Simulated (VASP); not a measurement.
Input of a VASP 6.6.1 run:

INCAR

```
PREC     = Accurate       # precision mode
ENCUT    = 500            # plane-wave cutoff, eV
EDIFF    = 1E-8           # SCF threshold, eV
ISMEAR   = -1             # smearing method
SIGMA    = 0.05           # smearing width, eV
LREAL    = False          # projectors in reciprocal space
LASPH    = True           # aspherical terms in the spheres
NELM     = 120            # most SCF steps
ALGO     = Normal         # electronic algorithm
ISIF     = 2              # what is computed and relaxed
LWAVE    = False          # write WAVECAR
LCHARG   = False          # write CHGCAR
GGA      = PS             # functional
IBRION   = 8              # ionic algorithm
NSW      = 1              # ionic steps
GGA_COMPAT= False
```

KPOINTS

```
regular mesh
0
Gamma
  7 7 7
```

File POSCAR:

```
SiTe
1.0
    3.7679526000      0.0000000000      0.0000000000
    0.0000000000      3.7679526000      0.0000000000
    0.0000000000      0.0000000000      3.7679526000
Si Te
1 1
Direct
    0.0000000000      0.0000000000      0.0000000000
    0.5000000000      0.5000000000      0.5000000000
```

Potentials or basis: VASP PAW PBE potentials, release 64 (Si, Te).

Launch:

```bash
$ cat potpaw_PBE.64/Si/POTCAR potpaw_PBE.64/Te/POTCAR > POTCAR
$ mpirun -np 1 vasp_std > vasp.out
```

(1) What does it give for the highest phonon frequency at Γ, LO-TO splitting left out?

(2) Predict the most unstable mode.

Answers

(1) 0 cm⁻¹.

(2) 147i cm⁻¹.

Caveat: the cell stands under pressure or tension, which shifts response properties; some modes are imaginary.

The PBEsol phonon run behind this took 60 s (wall time) on one MPI rank of Intel Xeon 8481C. The host was shared, so the time is rough.
